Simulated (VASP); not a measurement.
Crystal: Mg3Si2N.

```
Mg Si N
1.0
     3.15797    0.00000    0.00000
     0.00000    3.15797    0.00000
     0.00000    0.00000   10.55650
Mg Si N
3 2 1
Direct
  0.00000 0.00000 0.00000
  0.00000 0.00000 0.71455
  0.00000 0.00000 0.28545
  0.50000 0.50000 0.84736
  0.50000 0.50000 0.15264
  0.50000 0.50000 0.50000
```

The cell was generated, and may not be a known phase.

```yaml
Program: VASP 6.6.1
Task: relaxation of cell and atoms
Functional: PBE
Potentials_or_basis: VASP PAW PBE potentials, release 64 (Mg, Si, N)
Cutoff: 600 eV
k_mesh: 6 × 6 × 2
Occupations: gaussian, width 0.1 eV
Spin: collinear spin, ferromagnetic start
Starting_moments: "[0.0, 0.0, 0.0, 0.0, 0.0, 1.0] μB"
```

At the start: pressure 3.7 GPa; volume 17.55 Å³/atom.

Task: How do energy, volume and symmetry change on relaxing?

Result: Over 32 steps the energy falls by 834.7 meV/atom and the volume is 14.57 Å³/atom (-17.0 %); space group P4/mmm (No. 123, to 0.1 Å) before and after; moment 0.00 μB per cell.

Step by step:
```
step  energy change (eV)  largest force (eV/Å)  pressure (GPa)  volume (Å³)
   1              0.0000                2.5627            3.74       105.28
   2             -0.5721                1.8535           -2.14       111.64
   3             -0.8054                1.5860           -5.88       117.54
   4             -0.7686                1.1290          -10.48       129.93
   5             -0.8712                1.4125           -8.14       122.36
   6             -1.3022                1.4725           -8.57       119.47
   7             -2.5717                1.2818           -8.74       111.01
   8              0.0194               10.6957            3.64        95.00
   9             -2.7456                1.1460           -8.18       108.60
  10             -3.0685                1.2050           -4.95       101.69
  11             -3.1135                0.5173           -6.55       104.26
  12             -3.1287                0.5180           -6.15       103.52
  13             -3.4594                0.9696           -2.26        95.78
  14             -3.5413                1.1718            1.02        91.27
  15             -3.5470                1.3050            2.04        89.95
  16             -3.8342                1.2342            1.94        88.63
  17             -4.0962                0.8698            2.43        87.12
  18             -4.5773                1.5864            4.22        83.87
  19             -3.4722                3.0610           15.54        76.58
  20             -4.5952                1.8630            5.25        82.65
  21             -4.7297                1.6243            3.32        83.98
  22             -4.7876                1.3170            1.89        85.18
  23             -4.7896                1.2286            1.48        85.61
  24             -4.9059                0.8139            0.71        86.42
  25             -4.9889                0.2510           -0.35        87.83
  26             -4.9902                0.2917           -0.25        87.65
  27             -4.9903                0.2828           -0.27        87.69
  28             -4.9988                0.2176           -0.12        87.53
  29             -5.0053                0.0935            0.19        87.23
  30             -5.0073                0.0571            0.04        87.40
  31             -5.0081                0.0482           -0.15        87.60
  32             -5.0084                0.0084           -0.01        87.43
```

Final structure:
```
CELL_PARAMETERS angstrom
2.80369 0.00000 0.00000
0.00000 2.80369 0.00000
0.00000 0.00000 11.12220
ATOMIC_POSITIONS crystal
Mg 0.00000 0.00000 0.00000
Mg 0.00000 0.00000 0.61063
Mg 0.00000 0.00000 0.38937
Si 0.50000 0.50000 0.81151
Si 0.50000 0.50000 0.18849
N 0.50000 0.50000 0.50000
```

Caveat: the volume moved by over 15 % at a fixed basis, so the end points are rough.

The PBE cell relaxation behind this (6 atoms in its input) needed 18 min on one MPI rank of AMD EPYC 9R45 (Zen 5). Launch command: `mpirun -np 1 vasp_std > vasp.out`. The host was shared, so the time is rough.
